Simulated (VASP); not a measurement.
# Fe in VASP: single point with PBE

Aim: the single point of Fe with PBE.

Everything below comes from runs of VASP 6.6.1. Logs are shortened: lines on timing, memory, paths and dates and some standing lists are left out, and cuts for length are marked.

**1. The cell of the first run**

The cell holds a slab with vacuum, 4 atoms: a = 2.452 Å, b = 2.452 Å, c = 19.006 Å, α = 90.00°, β = 90.00°, γ = 109.47°.

**2. Single point, PBE, collinear spin, ferromagnetic start**

Contents of INCAR:

```
PREC = Accurate
ENCUT = 520
EDIFF = 1E-6
ISMEAR = -1
SIGMA = 0.1
LREAL = False
LASPH = True
NELM = 150
ALGO = Normal
ISIF = 2
LWAVE = False
LCHARG = False
ISPIN = 2
MAGMOM = 2.5 2.5 2.5 2.5
LORBIT = 11
LMAXMIX = 4
LDIPOL = True
IDIPOL = 3
DIPOL = 0.5 0.5 0.500
GGA = PE
NBANDS = 28
```

Contents of KPOINTS:

```
Automatic mesh
0
Gamma
  17 17 1
```

Contents of POSCAR:

```
Fe
1.0
    2.4520239157      0.0000000000      0.0000000000
   -0.8173413052      2.3117903179      0.0000000000
    0.0000000000      0.0000000000     19.0062000000
Fe
4
Direct
    0.2500000000      0.2500000000      0.3421304297
    0.7500000000      0.7500000000      0.4468218618
    0.2500000000      0.2500000000      0.5531781378
    0.7500000000      0.7500000000      0.6578695701
```

Potentials or basis: VASP PAW PBE potentials, release 64 (Fe).

Launch:

```
$ cat potpaw_PBE.64/Fe/POTCAR > POTCAR
$ mpirun -np 1 vasp_std > vasp.out
```

OUTCAR:

```text
PREC = Accurate
   ENCUT = 520
   EDIFF = 1E-6
   ISMEAR = -1
   LREAL = False
   LASPH = True
   NELM = 150
   ISIF = 2
   ISPIN = 2
   LORBIT = 11
   GGA = PE

 ion  position               nearest neighbor table
   1  0.250  0.250  0.342-   2 2.44   2 2.44   2 2.82   2 2.82
   2  0.750  0.750  0.447-   1 2.44   1 2.44   3 2.47   3 2.47   1 2.82   1 2.82   3 2.85   3 2.85

   3  0.250  0.250  0.553-   4 2.44   4 2.44   2 2.47   2 2.47   4 2.82   4 2.82   2 2.85   2 2.85

   4  0.750  0.750  0.658-   3 2.44   3 2.44   3 2.82   3 2.82

  LATTYP: Found a base centered orthorhombic cell.
 ALAT       =     2.8313533356
 B/A-ratio  =     1.4142135624
 C/A-ratio  =     6.7127616186

  Lattice vectors:

 A1 = (   2.4520239157,   0.0000000000,   0.0000000000)
 A2 = (  -0.8173413052,   2.3117903179,   0.0000000000)
 A3 = (   0.0000000000,   0.0000000000,  19.0062000000)

Analysis of symmetry for initial positions (statically):
=====================================================================
 Subroutine PRICEL returns:
 Original cell was already a primitive cell.

 Routine SETGRP: Setting up the symmetry group for a
 base centered orthorhombic supercell.

 Subroutine GETGRP returns: Found  8 space group operations
 (whereof  4 operations were pure point group operations)
 out of a pool of  8 trial point group operations.

The static configuration has the point symmetry C_2h.
 The point group associated with its full space group is D_2h.

Analysis of symmetry for dynamics (positions and initial velocities):
=====================================================================
 Subroutine PRICEL returns:
 Original cell was already a primitive cell.

 Routine SETGRP: Setting up the symmetry group for a
 base centered orthorhombic supercell.

 Subroutine GETGRP returns: Found  8 space group operations
 (whereof  4 operations were pure point group operations)
 out of a pool of  8 trial point group operations.

The dynamic configuration has the point symmetry C_2h.
 The point group associated with its full space group is D_2h.

Analysis of structural, dynamic, and magnetic symmetry:
=====================================================================
 Subroutine PRICEL returns:
 Original cell was already a primitive cell.

 Routine SETGRP: Setting up the symmetry group for a
 base centered orthorhombic supercell.

 Subroutine GETGRP returns: Found  8 space group operations
 (whereof  4 operations were pure point group operations)
 out of a pool of  8 trial point group operations.

The overall configuration has the point symmetry C_2h.
 The point group associated with its full space group is D_2h.

 Subroutine INISYM returns: Found  8 space group operations
 (whereof  4 operations are pure point group operations),
 and found     1 'primitive' translations

----------------------------------------------------------------------------------------

                                     Primitive cell

  volume of cell :     107.7379

  direct lattice vectors                    reciprocal lattice vectors
     2.452023916  0.000000000  0.000000000     0.407826365  0.144188394  0.000000000
    -0.817341305  2.311790318  0.000000000     0.000000000  0.432565182  0.000000000
     0.000000000  0.000000000 19.006200000     0.000000000  0.000000000  0.052614410

  length of vectors
     2.452023916  2.452023916 19.006200000     0.432565182  0.432565182  0.052614410

  position of ions in fractional coordinates (direct lattice)
     0.250000000  0.250000000  0.342130430
     0.750000000  0.750000000  0.446821862
     0.250000000  0.250000000  0.553178138
     0.750000000  0.750000000  0.657869570

  ion indices of the primitive-cell ions
   primitive index   ion index
                 1           1
                 2           2
                 3           3
                 4           4

----------------------------------------------------------------------------------------
[... 28 lines left out ...]
  0.058824 -0.000000  0.000000      4.000000
  0.117647 -0.000000  0.000000      4.000000
  0.176471 -0.000000  0.000000      4.000000
  0.235294 -0.000000  0.000000      4.000000
  0.294118  0.000000  0.000000      4.000000
[... 16 lines left out ...]
 -0.176471  0.058824  0.000000      4.000000
 -0.117647  0.058824  0.000000      4.000000
 [... further k-points ...]
   k-points           NKPTS =     81   k-points in BZ     NKDIM =     81   number of bands    NBANDS=     28
   number of dos      NEDOS =    301   number of ions     NIONS =      4
   total plane-waves  NPLWV =  46656
   dimension x,y,z NGX =    18 NGY =   18 NGZ =  144
   dimension x,y,z NGXF=    36 NGYF=   36 NGZF=  288
   ions per type =               4
   NGX,Y,Z   is equivalent  to a cutoff of  12.20, 12.20, 12.60 a.u.
   NGXF,Y,Z  is equivalent  to a cutoff of  24.41, 24.41, 25.19 a.u.
 SYSTEM =  unknown system
   PREC   = accura    normal or accurate (medium, high low for compatibility)
   ISTART =      0    job   : 0-new  1-cont  2-samecut
   ICHARG =      2    charge: 1-file 2-atom 10-const
   ISPIN  =      2    spin polarized calculation?
   LNONCOLLINEAR =      F non collinear calculations
   LSORBIT =      F    spin-orbit coupling
   LASPH  =      T    aspherical Exc in radial PAW
   ENCUT  =  520.0 eV  38.22 Ry    6.18 a.u.   4.56  4.56 35.34*2*pi/ulx,y,z
   NELM   =    150;   NELMIN=  2; NELMDL= -5     # of ELM steps
   EDIFF  = 0.1E-05   stopping-criterion for ELM
   LREAL  =      F    real-space projection
   EDIFFG = 0.1E-04   stopping-criterion for IOM
   NSW    =      0    number of steps for IOM
   IBRION =     -1    ionic relax: 0-MD 1-quasi-New 2-CG
   NFREE  =      0    steps in history (QN), initial steepest desc. (CG)
   ISIF   =      2    stress and relaxation
   ISYM   =      2    0-nonsym 1-usesym 2-fastsym
   POTIM  = 0.5000    time-step for ionic-motion
   TEBEG  =    0.0;   TEEND  =   0.0 temperature during run
   PSTRESS=    0.0 pullay stress
   NELECT =      32.0000    total number of electrons
   NUPDOWN=      -1.0000    fix difference up-down
   EMIN   =  10.00;   EMAX   =-10.00  energy-range for DOS
   EFERMI =   0.00;   METHOD = LEGACY
   ISMEAR =    -1;   SIGMA  =   0.10  broadening in eV -4-tet -1-fermi 0-gaus
   EFERMI_NEDOS =   21; number of points for ismear=-14 and -15
   IALGO  =     38    algorithm
   IMIX   =      4    mixing-type and parameters
     AMIX     =   0.40;   BMIX     =  1.00
     AMIX_MAG =   1.60;   BMIX_MAG =  1.00
  volume/ion in A,a.u.               =      26.93       181.76
  Fermi-wavevector in a.u.,A,eV,Ry     =   1.092283  2.064116 16.232881  1.193083
  Thomas-Fermi vector in A             =   2.228546
   LORBIT       =     11    0 simple, 1 ext, 2 COOP (PROOUT), +10 PAW based schemes
   GGA     = PE    functional components
   LHFCALC =     F    Hartree Fock is set to
   AEXX    =    0.0000 exact exchange contribution
   IVDW    =     0    specifies the selected vdW correction
   LEPSILON=     F    determine dielectric tensor
   LRPA    =     F    only Hartree local field effects (RPA)
 spin polarized calculation
  energy-cutoff  :      520.00
  volume of cell :      107.74
 maximum number of plane-waves:      2949
   NGX =  9   NGY =  9   NGZ = 71

 number of electron      32.0000000 magnetization      10.0000000

 number of electron      31.9999974 magnetization       9.7836285

 dipolmoment           0.000000      0.000000      0.000000 electrons x Angstroem

 Free energy of the ion-electron system (eV)
  ---------------------------------------------------
  ext. energy  EPLUGINS =         0.00000000
  ---------------------------------------------------
  free energy    TOTEN  =       -31.31006706 eV

  energy without entropy =      -31.15899182  energy(sigma->0) =      -31.23452944

 E-fermi :  -0.1385     XC(G=0):  -6.5624

 val. band max:       -0.1493819128   @ k =  -0.0588   0.0588   0.0000
 cond. band min:      -0.1378097640   @ k =   0.4706   0.4706   0.0000
 fundamental gap:      0.0115721489
 Fermi energy:        -0.1385447358

 spin component 1

 k-point     1 :       0.0000    0.0000    0.0000
  band No.  band energies     occupation
      1      -8.1487      1.00000
      2      -6.9195      1.00000
      3      -5.5179      1.00000
      4      -5.0830      1.00000
      5      -3.4494      1.00000
      6      -3.2037      1.00000
[... 733 lines left out ...]
     27       4.9260      0.00000
     28       6.7710      0.00000

 [... further k-points ...]

 spin component 2

 k-point     1 :       0.0000    0.0000    0.0000
  band No.  band energies     occupation
      1      -7.9409      1.00000
      2      -6.6212      1.00000
      3      -4.8687      1.00000
      4      -3.8768      1.00000
      5      -1.6187      1.00000
      6      -1.2761      0.99999
[... 733 lines left out ...]
     27       5.1738      0.00000
     28       6.9991      0.00000

 [... further k-points ...]

------------------------ aborting loop because EDIFF is reached ----------------------------------------

 vacuum level on the upper side and lower side of the slab       (xc-potential included)        -0.013        -0.013

  FORCE on cell =-STRESS in cart. coord.  units (eV):
  Direction    XX          YY          ZZ          XY          YZ          ZX
  --------------------------------------------------------------------------------------
  -------------------------------------------------------------------------------------
  Total       -0.6911006     -0.8457535      0.0281659     -0.2187123      0.0000000     -0.0000000
  in kB      -10.2774030    -12.5772579      0.4188565     -3.2524860      0.0000000     -0.0000000
  external PRESSURE =      -7.4786014 kB  Pullay stress =       0.0000000 kB

 VOLUME and BASIS-vectors are now :
 -----------------------------------------------------------------------------
  energy-cutoff  :      520.00
  volume of cell :      107.74
      direct lattice vectors                 reciprocal lattice vectors
     2.452023916  0.000000000  0.000000000     0.407826365  0.144188394  0.000000000
    -0.817341305  2.311790318  0.000000000     0.000000000  0.432565182  0.000000000
     0.000000000  0.000000000 19.006200000     0.000000000  0.000000000  0.052614410

 POSITION                                       TOTAL-FORCE (eV/Angst)
 -----------------------------------------------------------------------------------
      0.40867      0.57795      6.50260        -0.000000      0.000000      0.000382
      1.22601      1.73384      8.49239        -0.000000     -0.000000     -0.015096
      0.40867      0.57795     10.51381         0.000000      0.000000      0.015096
      1.22601      1.73384     12.50360         0.000000      0.000000     -0.000382
 -----------------------------------------------------------------------------------
    total drift:                                0.000000     -0.000000      0.000006

  FREE ENERGIE OF THE ION-ELECTRON SYSTEM (eV)
  ---------------------------------------------------
  free  energy   TOTEN  =       -31.3100670599 eV

  energy  without entropy=      -31.1589918187  energy(sigma->0) =      -31.23452944

 vacuum level on the upper side and lower side of the slab         4.557         4.557

 total charge

# of ion       s       p       d       tot
------------------------------------------
    1        0.478   0.401   6.220   7.100
    2        0.484   0.532   6.253   7.269
    3        0.484   0.532   6.253   7.269
    4        0.478   0.401   6.220   7.100
--------------------------------------------------
tot          1.925   1.866  24.947  28.737

 magnetization (x)

# of ion       s       p       d       tot
------------------------------------------
    1       -0.004  -0.014   2.570   2.552
    2       -0.015  -0.054   2.352   2.284
    3       -0.015  -0.054   2.352   2.284
    4       -0.004  -0.014   2.570   2.552
--------------------------------------------------
tot         -0.038  -0.135   9.845   9.672
```

Wall time 6.6 min (1 thread of Intel Xeon 6975P-C (Granite Rapids), shared host); peak memory 0.46 GiB.

Results:

```
Free energy                                           : -31.3101 eV
Largest force                                         : 0.015 eV/Å
Net moment                                            : 9.78 μB per cell
Site moments                                          : Fe +2.55, +2.28 μB
Valence electrons inside the program's atomic spheres : Fe 7.10, 7.27
```

Forces on the atoms (eV/Å):
```
Fe   0.000  0.000  0.000
Fe   0.000  0.000 -0.015
Fe   0.000  0.000  0.015
Fe   0.000  0.000  0.000
```
